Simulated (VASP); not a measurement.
A run of VASP 6.6.1 is set up as follows.

Contents of INCAR:

```
  PREC = Accurate
  ENCUT = 500
  EDIFF = 1E-6
  ISMEAR = 0
  SIGMA = 0.01
  LREAL = F
  LASPH = T
  NELM = 120
  ALGO = Normal
  ISIF = 2
  LWAVE = F
  LCHARG = T
  LELF = T
  LVHAR = T
  NBANDS = 35
  GGA_COMPAT = F
```

File KPOINTS:

```
Automatic mesh
0
Gamma
  6 6 2
```

The input POSCAR:

```
MoS2
1.0
    3.1377793458      0.0000000000      0.0000000000
   -1.5688896729      2.7173966250      0.0000000000
    0.0000000000      0.0000000000     12.0437149376
Mo S
2 4
Direct
    0.3333333333      0.6666666667      0.2500000000
    0.6666666667      0.3333333333      0.7500000000
    0.3333333333      0.6666666667      0.6213974576
    0.6666666667      0.3333333333      0.1213974576
    0.3333333333      0.6666666667      0.8786025424
    0.6666666667      0.3333333333      0.3786025424
```

Potentials or basis: VASP PAW LDA potentials, release 64 (Mo_sv, S).

Command:

```console
$ cat potpaw_LDA.64/Mo_sv/POTCAR potpaw_LDA.64/S/POTCAR > POTCAR
$ mpirun -np 1 vasp_std > vasp.out
```

Problem. Predict the pressure.

Solution. -0.9 GPa.

Problem. What does it give for the largest force?

Solution. 0.016 eV/Å.

Problem. Predict the band gap on the k mesh.

Solution. 0.72 eV (least direct gap 1.71 eV).

Forces in eV/Å, atoms in the order of the input:
```
Mo   0.000  0.000  0.000
Mo   0.000  0.000  0.000
S    0.000  0.000 -0.016
S    0.000  0.000 -0.016
S    0.000  0.000  0.016
S    0.000  0.000  0.016
```

Caveat: the cell differs from its parent crystal (in-plane strain +0.005, then relaxed in part). A k mesh can miss the band edges.

Time and hardware: the LDA single point behind this (6 atoms in its input) needed 33 s (wall time) on one MPI rank of Intel Xeon (Emerald Rapids). The host was shared with other jobs.
